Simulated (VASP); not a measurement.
## Na2S: single point with PBE

Na2S:

```
CELL_PARAMETERS angstrom
0.00000 3.25543 3.43123
3.25543 0.00000 3.43123
3.25543 3.25543 0.00000
ATOMIC_POSITIONS crystal
S 0.00000 0.00000 0.00000
Na 0.25000 0.25000 0.25000
Na 0.75000 0.75000 0.75000
```

This cell differs from its parent crystal: uniaxial z strain +5.4%.

```yaml
Program: VASP 6.6.1
Task: single point
Functional: PBE
Potentials_or_basis: VASP PAW PBE potentials, release 64 (S, Na_pv)
Cutoff: 520 eV
k_mesh: 8 × 8 × 8
Occupations: fermi-dirac, width 0.02 eV
Spin: no spin polarisation
```

```
Pressure               : -0.7 GPa
Band gap on the k mesh : 2.32 eV, direct
```

Stress tensor (GPa, compression positive):
```
-0.03  0.00  0.00
 0.00 -0.03  0.00
 0.00  0.00 -2.10
```

Levels at points of the mesh, in eV from the valence-band top:
```csv
k point,band 8,band 9,band 10,band 11,band 12,band 13
"(0.00, 0.00, 0.00)",-0.10,0.00,0.00,2.32,7.57,7.57
"(0.50, 0.00, 0.00)",-1.61,-0.24,-0.09,4.57,6.26,6.87
"(0.50, 0.50, 0.00)",-1.56,-0.38,-0.38,3.81,6.06,7.76
"(0.50, 0.00, 0.50)",-1.40,-0.53,-0.52,3.78,5.74,8.27
```

Run time: 63 s on 1 thread of Intel(R) Xeon(R) Platinum 8375C CPU @ 2.90GHz (Ice Lake), on a shared host, peak memory 0.22 GiB.

Caveat: the cell differs from its parent crystal (uniaxial z strain +5.4%). A k mesh can miss the band edges.
